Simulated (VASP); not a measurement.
# H2 in VASP: relaxation of the atoms with PBEsol

Aim: the relaxation of the atoms of H2 with PBEsol.

Everything below comes from runs of VASP 6.6.1. Logs are shortened: lines on timing, memory, paths and dates and some standing lists are left out, and cuts for length are marked.

## (1) The cell of the first run

The cell holds a cluster in a box, 2 atoms: a = 9.000 Å, b = 9.200 Å, c = 9.800 Å, α = 90.00°, β = 90.00°, γ = 90.00°.

## (2) Relaxation of the atoms, PBEsol

The input, INCAR:

```
PREC     = Accurate       # precision mode
ENCUT    = 450            # plane-wave cutoff, eV
EDIFF    = 1E-7           # SCF threshold, eV
ISMEAR   = -1             # smearing method
SIGMA    = 0.01           # smearing width, eV
LREAL    = F              # projectors in reciprocal space
LASPH    = T              # aspherical terms in the spheres
NELM     = 120            # most SCF steps
ALGO     = Normal         # electronic algorithm
ISIF     = 2              # what is computed and relaxed
LWAVE    = F              # write WAVECAR
LCHARG   = F              # write CHGCAR
GGA      = PS             # functional
IBRION   = 2              # ionic algorithm
NSW      = 100            # ionic steps
EDIFFG   = -0.003         # ionic threshold
GGA_COMPAT= F            
NELMIN   = 4
```

The input, KPOINTS:

```
regular mesh
0
Gamma
  1 1 1
```

The input, POSCAR:

```
H
1.0
    9.0000000000      0.0000000000      0.0000000000
    0.0000000000      9.2000000000      0.0000000000
    0.0000000000      0.0000000000      9.8000000000
H
2
Direct
    0.5000000000      0.5000000000      0.4617346900
    0.5000000000      0.5000000000      0.5382653100
```

Potentials or basis: VASP PAW PBE potentials, release 64 (H).

On the command line:

```sh
$ cat potpaw_PBE.64/H/POTCAR > POTCAR
$ mpirun -np 1 vasp_gam > vasp.out
```

OUTCAR:

```text
PREC = Accurate
   ENCUT = 450
   EDIFF = 1E-7
   ISMEAR = -1
   LREAL = F
   LASPH = T
   NELM = 120
   ISIF = 2
   GGA = PS
   IBRION = 2
   NSW = 100
   EDIFFG = -0.003
   NELMIN = 4

 ion  position               nearest neighbor table
   1  0.500  0.500  0.462-   2 0.75
   2  0.500  0.500  0.538-   1 0.75

  LATTYP: Found a simple orthorhombic cell.
 ALAT       =     9.0000000000
 B/A-ratio  =     1.0222222222
 C/A-ratio  =     1.0888888889

  Lattice vectors:

 A1 = (   9.0000000000,   0.0000000000,   0.0000000000)
 A2 = (   0.0000000000,   9.2000000000,   0.0000000000)
 A3 = (   0.0000000000,   0.0000000000,   9.8000000000)

Analysis of symmetry for initial positions (statically):
=====================================================================
 Subroutine PRICEL returns:
 Original cell was already a primitive cell.

 Routine SETGRP: Setting up the symmetry group for a
 simple orthorhombic supercell.

 Subroutine GETGRP returns: Found  8 space group operations
 (whereof  8 operations were pure point group operations)
 out of a pool of  8 trial point group operations.

The static configuration has the point symmetry D_2h.

Analysis of symmetry for dynamics (positions and initial velocities):
=====================================================================
 Subroutine PRICEL returns:
 Original cell was already a primitive cell.

 Routine SETGRP: Setting up the symmetry group for a
 simple orthorhombic supercell.

 Subroutine GETGRP returns: Found  8 space group operations
 (whereof  8 operations were pure point group operations)
 out of a pool of  8 trial point group operations.

The dynamic configuration has the point symmetry D_2h.

 Subroutine INISYM returns: Found  8 space group operations
 (whereof  8 operations are pure point group operations),
 and found     1 'primitive' translations

----------------------------------------------------------------------------------------

                                     Primitive cell

  volume of cell :     811.4400

  direct lattice vectors                    reciprocal lattice vectors
     9.000000000  0.000000000  0.000000000     0.111111111  0.000000000  0.000000000
     0.000000000  9.200000000  0.000000000     0.000000000  0.108695652  0.000000000
     0.000000000  0.000000000  9.800000000     0.000000000  0.000000000  0.102040816

  length of vectors
     9.000000000  9.200000000  9.800000000     0.111111111  0.108695652  0.102040816

  position of ions in fractional coordinates (direct lattice)
     0.500000000  0.500000000  0.461734690
     0.500000000  0.500000000  0.538265310

  ion indices of the primitive-cell ions
   primitive index   ion index
                 1           1
                 2           2

----------------------------------------------------------------------------------------

 KPOINTS: regular mesh

Automatic generation of k-mesh.
 Grid dimensions read from file:
 generate k-points for:    1    1    1

 Generating k-lattice:

  Cartesian coordinates                     Fractional coordinates (reciprocal lattice)
     0.111111111  0.000000000  0.000000000     1.000000000  0.000000000  0.000000000
     0.000000000  0.108695652  0.000000000     0.000000000  1.000000000  0.000000000
     0.000000000  0.000000000  0.102040816     0.000000000  0.000000000  1.000000000

  Length of vectors
     0.111111111  0.108695652  0.102040816

  Shift w.r.t. Gamma in fractional coordinates (k-lattice)
     0.000000000  0.000000000  0.000000000

 Subroutine IBZKPT returns following result:
 ===========================================

 Found      1 irreducible k-points:

 Following reciprocal coordinates:
            Coordinates               Weight
  0.000000  0.000000  0.000000      1.000000
   k-points           NKPTS =      1   k-points in BZ     NKDIM =      1   number of bands    NBANDS=      5
   number of dos      NEDOS =    301   number of ions     NIONS =      2
   total plane-waves  NPLWV = 286720
   dimension x,y,z NGX =    64 NGY =   64 NGZ =   70
   dimension x,y,z NGXF=   128 NGYF=  128 NGZF=  140
   ions per type =               2
   NGX,Y,Z   is equivalent  to a cutoff of  11.82, 11.56, 11.87 a.u.
   NGXF,Y,Z  is equivalent  to a cutoff of  23.64, 23.13, 23.75 a.u.
 SYSTEM =  unknown system
   PREC   = accura    normal or accurate (medium, high low for compatibility)
   ISTART =      0    job   : 0-new  1-cont  2-samecut
   ICHARG =      2    charge: 1-file 2-atom 10-const
   ISPIN  =      1    spin polarized calculation?
   LNONCOLLINEAR =      F non collinear calculations
   LSORBIT =      F    spin-orbit coupling
   LASPH  =      T    aspherical Exc in radial PAW
   ENCUT  =  450.0 eV  33.07 Ry    5.75 a.u.  15.57 15.91 16.95*2*pi/ulx,y,z
   NELM   =    120;   NELMIN=  4; NELMDL= -5     # of ELM steps
   EDIFF  = 0.1E-06   stopping-criterion for ELM
   LREAL  =      F    real-space projection
   EDIFFG = -.3E-02   stopping-criterion for IOM
   NSW    =    100    number of steps for IOM
   IBRION =      2    ionic relax: 0-MD 1-quasi-New 2-CG
   NFREE  =      1    steps in history (QN), initial steepest desc. (CG)
   ISIF   =      2    stress and relaxation
   ISYM   =      2    0-nonsym 1-usesym 2-fastsym
   POTIM  = 0.5000    time-step for ionic-motion
   TEBEG  =    0.0;   TEEND  =   0.0 temperature during run
   PSTRESS=    0.0 pullay stress
   NELECT =       2.0000    total number of electrons
   NUPDOWN=      -1.0000    fix difference up-down
   EMIN   =  10.00;   EMAX   =-10.00  energy-range for DOS
   EFERMI =   0.00;   METHOD = LEGACY
   ISMEAR =    -1;   SIGMA  =   0.01  broadening in eV -4-tet -1-fermi 0-gaus
   EFERMI_NEDOS =   21; number of points for ismear=-14 and -15
   IALGO  =     38    algorithm
   IMIX   =      4    mixing-type and parameters
     AMIX     =   0.40;   BMIX     =  1.00
     AMIX_MAG =   1.60;   BMIX_MAG =  1.00
  volume/ion in A,a.u.               =     405.72      2737.93
  Fermi-wavevector in a.u.,A,eV,Ry     =   0.221139  0.417893  0.665360  0.048903
  Thomas-Fermi vector in A             =   1.002737
   LORBIT       =      0    0 simple, 1 ext, 2 COOP (PROOUT), +10 PAW based schemes
   GGA     = PS    functional components
   LHFCALC =     F    Hartree Fock is set to
   AEXX    =    0.0000 exact exchange contribution
   IVDW    =     0    specifies the selected vdW correction
   LEPSILON=     F    determine dielectric tensor
   LRPA    =     F    only Hartree local field effects (RPA)
 conjugate gradient relaxation of ions
 non-spin polarized calculation
  energy-cutoff  :      450.00
  volume of cell :      811.44
 maximum number of plane-waves:      8779
 NGX is ok and might be reduce to    64

--------------------------------------- Ionic step        1  -------------------------------------------

 number of electron       2.0000003 magnetization

 Free energy of the ion-electron system (eV)
  ---------------------------------------------------
  ext. energy  EPLUGINS =         0.00000000
  ---------------------------------------------------
  free energy    TOTEN  =        -6.50824268 eV

  energy without entropy =       -6.50824268  energy(sigma->0) =       -6.50824268

------------------------ aborting loop because EDIFF is reached ----------------------------------------

  FORCE on cell =-STRESS in cart. coord.  units (eV):
  Direction    XX          YY          ZZ          XY          YZ          ZX
  --------------------------------------------------------------------------------------
  -------------------------------------------------------------------------------------
  Total       -0.0637958     -0.0647452      0.1418368     -0.0000000      0.0000000      0.0000000
  in kB       -0.1259640     -0.1278386      0.2800549     -0.0000000      0.0000000      0.0000000
  external PRESSURE =       0.0087508 kB  Pullay stress =       0.0000000 kB
[... 57 lines left out ...]
  energy  without entropy=       -6.5031910875  energy(sigma->0) =       -6.50319109

--------------------------------------- Ionic step        3  -------------------------------------------

 number of electron       2.0000003 magnetization

 Free energy of the ion-electron system (eV)
  ---------------------------------------------------
  ext. energy  EPLUGINS =         0.00000000
  ---------------------------------------------------
  free energy    TOTEN  =        -6.50953536 eV

  energy without entropy =       -6.50953536  energy(sigma->0) =       -6.50953536

 E-fermi :  -9.8353     XC(G=0):  -0.4470

 val. band max:      -10.0991953928   @ k =   0.0000   0.0000   0.0000
 cond. band min:      -0.1727833058   @ k =   0.0000   0.0000   0.0000
 fundamental gap:      9.9264120870
 Fermi energy:        -9.8352808412

 k-point     1 :       0.0000    0.0000    0.0000
  band No.  band energies     occupation
      1     -10.0992      2.00000
      2      -0.1728      0.00000
      3       0.4384      0.00000
      4       1.1416      0.00000
      5       1.1976      0.00000

------------------------ aborting loop because EDIFF is reached ----------------------------------------

  FORCE on cell =-STRESS in cart. coord.  units (eV):
  Direction    XX          YY          ZZ          XY          YZ          ZX
  --------------------------------------------------------------------------------------
  -------------------------------------------------------------------------------------
  Total       -0.0634299     -0.0643178     -0.0809790     -0.0000000      0.0000000      0.0000000
  in kB       -0.1252415     -0.1269946     -0.1598920     -0.0000000      0.0000000      0.0000000
  external PRESSURE =      -0.1373760 kB  Pullay stress =       0.0000000 kB
[... 17 lines left out ...]
  FREE ENERGIE OF THE ION-ELECTRON SYSTEM (eV)
  ---------------------------------------------------
  free  energy   TOTEN  =        -6.5095353572 eV

  energy  without entropy=       -6.5095353572  energy(sigma->0) =       -6.50953536

 reached required accuracy - stopping structural energy minimisation
```

Run time: 91 s. Hardware: 1 thread of Intel Xeon (Emerald Rapids), shared host; peak memory 0.58 GiB.

What came out:

```
Free energy               : -6.5095 eV
Energy gained by relaxing : 0.6 meV/atom
Ionic steps               : 3
```

Step by step:
| step | energy change (eV) | largest force (eV/Å) | pressure (GPa) |
| --- | --- | --- | --- |
| 1 | 0.0000 | 0.2980 | 0.00 |
| 2 | 0.0051 | 0.6213 | -0.05 |
| 3 | -0.0013 | 0.0002 | -0.01 |

Final structure:
```
CELL_PARAMETERS angstrom
9.00000 0.00000 0.00000
0.00000 9.20000 0.00000
0.00000 0.00000 9.80000
ATOMIC_POSITIONS crystal
H 0.50000 0.50000 0.46129
H 0.50000 0.50000 0.53871
```

Caveat: the PAW data sets were made with another functional, which shifts forces and pressure a little.
